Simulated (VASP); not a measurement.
# Cu (Fm-3m) in VASP: relaxation of cell and atoms with PBE+D3(BJ)

Aim: the relaxation of cell and atoms of Cu with PBE+D3(BJ).

Program: VASP 6.6.1. These are calculated values, not measurements. Logs are shortened: lines on timing, memory, paths and dates and some standing lists are left out, and cuts for length are marked.

### 1 The cell of the first run

It takes space group Fm-3m (No. 225, cubic). Conventional cell: a = 3.582 Å, b = 3.582 Å, c = 3.582 Å, α = 90.00°, β = 90.00°, γ = 90.00°. Cu (site symmetry m-3m) has 12 Cu at 2.53 Å within 3.3 Å.

### 2 Relaxation of cell and atoms, PBE+D3(BJ)

INCAR

```
PREC = Accurate
ENCUT = 600
EDIFF = 1E-7
ISMEAR = 0
SIGMA = 0.1
LREAL = False
LASPH = True
NELM = 120
ALGO = Normal
ISIF = 3
LWAVE = False
LCHARG = False
GGA = PE
IVDW = 12
IBRION = 2
NSW = 100
EDIFFG = -0.002
GGA_COMPAT = False
NELMIN = 4
```

KPOINTS

```
Automatic mesh
0
Gamma
  20 20 20
```

POSCAR

```
Cu
1.0
    0.0000000000      1.7909550000      1.7909550000
    1.7909550000      0.0000000000      1.7909550000
    1.7909550000      1.7909550000      0.0000000000
Cu
1
Direct
    0.0000000000      0.0000000000      0.0000000000
```

Potentials or basis: VASP PAW PBE potentials, release 64 (Cu).

Started as:

```bash
> cat potpaw_PBE.64/Cu/POTCAR > POTCAR
> mpirun -np 1 vasp_std > vasp.out
```

OUTCAR:

```text
PREC = Accurate
   ENCUT = 600
   EDIFF = 1E-7
   ISMEAR = 0
   LREAL = False
   LASPH = True
   NELM = 120
   ISIF = 3
   GGA = PE
   IVDW = 12
   IBRION = 2
   NSW = 100
   EDIFFG = -0.002
   NELMIN = 4
 IVDW          = 12

 ion  position               nearest neighbor table
   1  0.000  0.000  0.000-

  LATTYP: Found a face centered cubic cell.
 ALAT       =     3.5819100000

  Lattice vectors:

 A1 = (   0.0000000000,   1.7909550000,   1.7909550000)
 A2 = (   1.7909550000,   0.0000000000,   1.7909550000)
 A3 = (   1.7909550000,   1.7909550000,   0.0000000000)

Analysis of symmetry for initial positions (statically):
=====================================================================
 Subroutine PRICEL returns:
 Original cell was already a primitive cell.

 Routine SETGRP: Setting up the symmetry group for a
 face centered cubic supercell.

 Subroutine GETGRP returns: Found 48 space group operations
 (whereof 48 operations were pure point group operations)
 out of a pool of 48 trial point group operations.

The static configuration has the point symmetry O_h .

Analysis of symmetry for dynamics (positions and initial velocities):
=====================================================================
 Subroutine PRICEL returns:
 Original cell was already a primitive cell.

 Routine SETGRP: Setting up the symmetry group for a
 face centered cubic supercell.

 Subroutine GETGRP returns: Found 48 space group operations
 (whereof 48 operations were pure point group operations)
 out of a pool of 48 trial point group operations.

The dynamic configuration has the point symmetry O_h .

 Subroutine INISYM returns: Found 48 space group operations
 (whereof 48 operations are pure point group operations),
 and found     1 'primitive' translations

----------------------------------------------------------------------------------------

                                     Primitive cell

  volume of cell :      11.4890

  direct lattice vectors                    reciprocal lattice vectors
     0.000000000  1.790955000  1.790955000    -0.279180661  0.279180661  0.279180661
     1.790955000  0.000000000  1.790955000     0.279180661 -0.279180661  0.279180661
     1.790955000  1.790955000  0.000000000     0.279180661  0.279180661 -0.279180661

  length of vectors
     2.532792851  2.532792851  2.532792851     0.483555089  0.483555089  0.483555089

  position of ions in fractional coordinates (direct lattice)
     0.000000000  0.000000000  0.000000000

  ion indices of the primitive-cell ions
   primitive index   ion index
                 1           1

----------------------------------------------------------------------------------------

 KPOINTS: Automatic mesh

Automatic generation of k-mesh.
 Grid dimensions read from file:
 generate k-points for:   20   20   20

 Generating k-lattice:

  Cartesian coordinates                     Fractional coordinates (reciprocal lattice)
    -0.013959033  0.013959033  0.013959033     0.050000000  0.000000000  0.000000000
     0.013959033 -0.013959033  0.013959033     0.000000000  0.050000000  0.000000000
     0.013959033  0.013959033 -0.013959033     0.000000000  0.000000000  0.050000000

  Length of vectors
     0.024177754  0.024177754  0.024177754

  Shift w.r.t. Gamma in fractional coordinates (k-lattice)
     0.000000000  0.000000000  0.000000000

 Subroutine IBZKPT returns following result:
 ===========================================

 Found    256 irreducible k-points:

 Following reciprocal coordinates:
            Coordinates               Weight
  0.000000  0.000000  0.000000      1.000000
  0.050000  0.000000  0.000000      8.000000
  0.100000  0.000000  0.000000      8.000000
  0.150000  0.000000  0.000000      8.000000
  0.200000  0.000000  0.000000      8.000000
  0.250000  0.000000  0.000000      8.000000
[... 16 lines left out ...]
 -0.400000  0.050000  0.000000     24.000000
 -0.350000  0.050000  0.000000     24.000000
 [... further k-points ...]
   k-points           NKPTS =    256   k-points in BZ     NKDIM =    256   number of bands    NBANDS=      9
   number of dos      NEDOS =    301   number of ions     NIONS =      1
   total plane-waves  NPLWV =   8000
   dimension x,y,z NGX =    20 NGY =   20 NGZ =   20
   dimension x,y,z NGXF=    40 NGYF=   40 NGZF=   40
   ions per type =               1
   NGX,Y,Z   is equivalent  to a cutoff of  13.13, 13.13, 13.13 a.u.
   NGXF,Y,Z  is equivalent  to a cutoff of  26.25, 26.25, 26.25 a.u.
 SYSTEM =  unknown system
   PREC   = accura    normal or accurate (medium, high low for compatibility)
   ISTART =      0    job   : 0-new  1-cont  2-samecut
   ICHARG =      2    charge: 1-file 2-atom 10-const
   ISPIN  =      1    spin polarized calculation?
   LNONCOLLINEAR =      F non collinear calculations
   LSORBIT =      F    spin-orbit coupling
   LASPH  =      T    aspherical Exc in radial PAW
   ENCUT  =  600.0 eV  44.10 Ry    6.64 a.u.   5.06  5.06  5.06*2*pi/ulx,y,z
   NELM   =    120;   NELMIN=  4; NELMDL= -5     # of ELM steps
   EDIFF  = 0.1E-06   stopping-criterion for ELM
   LREAL  =      F    real-space projection
   EDIFFG = -.2E-02   stopping-criterion for IOM
   NSW    =    100    number of steps for IOM
   IBRION =      2    ionic relax: 0-MD 1-quasi-New 2-CG
   NFREE  =      1    steps in history (QN), initial steepest desc. (CG)
   ISIF   =      3    stress and relaxation
   ISYM   =      2    0-nonsym 1-usesym 2-fastsym
   POTIM  = 0.5000    time-step for ionic-motion
   TEBEG  =    0.0;   TEEND  =   0.0 temperature during run
   PSTRESS=    0.0 pullay stress
   NELECT =      11.0000    total number of electrons
   NUPDOWN=      -1.0000    fix difference up-down
   EMIN   =  10.00;   EMAX   =-10.00  energy-range for DOS
   EFERMI =   0.00;   METHOD = LEGACY
   ISMEAR =     0;   SIGMA  =   0.10  broadening in eV -4-tet -1-fermi 0-gaus
   EFERMI_NEDOS =   21; number of points for ismear=-14 and -15
   IALGO  =     38    algorithm
   IMIX   =      4    mixing-type and parameters
     AMIX     =   0.40;   BMIX     =  1.00
     AMIX_MAG =   1.60;   BMIX_MAG =  1.00
  volume/ion in A,a.u.               =      11.49        77.53
  Fermi-wavevector in a.u.,A,eV,Ry     =   1.613533  3.049134 35.422593  2.603487
  Thomas-Fermi vector in A             =   2.708587
   LORBIT       =      0    0 simple, 1 ext, 2 COOP (PROOUT), +10 PAW based schemes
   GGA     = PE    functional components
   LHFCALC =     F    Hartree Fock is set to
   AEXX    =    0.0000 exact exchange contribution
   IVDW    =    12    specifies the selected vdW correction
   LEPSILON=     F    determine dielectric tensor
   LRPA    =     F    only Hartree local field effects (RPA)
 conjugate gradient relaxation of ions
 non-spin polarized calculation
 Gauss-broadening in eV      SIGMA  =   0.10
  energy-cutoff  :      600.00
  volume of cell :       11.49
 maximum number of plane-waves:       392
   NGX = 11   NGY = 11   NGZ = 11

--------------------------------------- Ionic step        1  -------------------------------------------

 number of electron      11.0000011 magnetization

 Free energy of the ion-electron system (eV)
  ---------------------------------------------------
  ext. energy  EPLUGINS =         0.00000000
  ---------------------------------------------------
  free energy    TOTEN  =        -3.71895016 eV

  energy without entropy =       -3.71767198  energy(sigma->0) =       -3.71831107

------------------------ aborting loop because EDIFF is reached ----------------------------------------

 Edisp (eV)   -0.59996

 E8    (eV) :    -0.2573

  FORCE on cell =-STRESS in cart. coord.  units (eV):
  Direction    XX          YY          ZZ          XY          YZ          ZX
  --------------------------------------------------------------------------------------
  -------------------------------------------------------------------------------------
  Total      -0.13646    -0.13646    -0.13646     0.00000     0.00000     0.00000
  in kB     -19.02964   -19.02964   -19.02964     0.00000     0.00000     0.00000
  external pressure =      -19.03 kB  Pullay stress =        0.00 kB
[... 59 lines left out ...]
  energy  without entropy=       -4.3181423587  energy(sigma->0) =       -4.31877376

--------------------------------------- Ionic step        3  -------------------------------------------

 number of electron      11.0000013 magnetization

 Free energy of the ion-electron system (eV)
  ---------------------------------------------------
  ext. energy  EPLUGINS =         0.00000000
  ---------------------------------------------------
  free energy    TOTEN  =        -3.71216587 eV

  energy without entropy =       -3.71089821  energy(sigma->0) =       -3.71153204

 E-fermi :   8.0657     XC(G=0): -12.9582

 val. band max:        8.0142605396   @ k =   0.4500   0.3000   0.0000
 cond. band min:       8.0656865018   @ k =   0.5000   0.2500   0.1000
 fundamental gap:      0.0514259623
 Fermi energy:         8.0656650790

 k-point     1 :       0.0000    0.0000    0.0000
  band No.  band energies     occupation
      1      -1.5696      2.00000
      2       4.9379      2.00000
      3       4.9379      2.00000
      4       4.9379      2.00000
      5       5.8125      2.00000
      6       5.8125      2.00000
      7      30.9998      0.00000
      8      33.9564      0.00000
      9      33.9564      0.00000
[... 265 lines left out ...]
 k-point    24 :      -0.3500    0.0500    0.0000
  band No.  band energies     occupation
      1       2.3241      2.00000
      2       4.9643      2.00000
      3       5.0069      2.00000
      4       5.1313      2.00000
      5       6.1468      2.00000
      6       6.4430      2.00000
      7      15.6100      0.00000
      8      28.3377      0.00000
      9      30.7159      0.00000

 [... further k-points ...]

------------------------ aborting loop because EDIFF is reached ----------------------------------------

 Edisp (eV)   -0.60758

 E8    (eV) :    -0.2606

  FORCE on cell =-STRESS in cart. coord.  units (eV):
  Direction    XX          YY          ZZ          XY          YZ          ZX
  --------------------------------------------------------------------------------------
  -------------------------------------------------------------------------------------
  Total       0.00087     0.00087     0.00087     0.00000    -0.00000     0.00000
  in kB       0.12341     0.12341     0.12341     0.00000    -0.00000     0.00000
  external pressure =        0.12 kB  Pullay stress =        0.00 kB
[... 16 lines left out ...]
  FREE ENERGIE OF THE ION-ELECTRON SYSTEM (eV)
  ---------------------------------------------------
  free  energy   TOTEN  =        -4.3197497189 eV

  energy  without entropy=       -4.3184820546  energy(sigma->0) =       -4.31911589

 reached required accuracy - stopping structural energy minimisation
```

It took 54 s on 1 thread of Intel Xeon 8481C, shared host; peak memory 0.17 GiB.

Results:

| Quantity | Value |
| --- | --- |
| Free energy | -4.3197 eV |
| Relaxed volume | 11.35 Å³/atom |
| Relaxed cell | a = 2.523 Å, b = 2.523 Å, c = 2.523 Å, α = 60.00°, β = 60.00°, γ = 60.00° |
| Space group after relaxing (to 0.1 Å) | Fm-3m (No. 225) |
| Energy gained by relaxing | 0.8 meV/atom |
| Ionic steps | 3 |
| Pressure after relaxing | 0.0 GPa |
| Band gap on the k mesh | zero (an odd number of electrons rules out a gap without spin polarisation) |
| Dispersion energy per atom | -0.608 eV |

The path:
| step | energy change (eV) | largest force (eV/Å) | pressure (GPa) | volume (Å³) |
| --- | --- | --- | --- | --- |
| 1 | 0.0000 | 0.0000 | -1.90 | 11.49 |
| 2 | -0.0005 | 0.0000 | 1.28 | 11.26 |
| 3 | -0.0008 | 0.0000 | 0.01 | 11.35 |

Final structure:
```
CELL_PARAMETERS angstrom
0.00000 1.78371 1.78371
1.78371 0.00000 1.78371
1.78371 1.78371 0.00000
ATOMIC_POSITIONS crystal
Cu 0.00000 0.00000 0.00000
```

The gap in the log of VASP goes by the Fermi energy; the results here count the filled bands.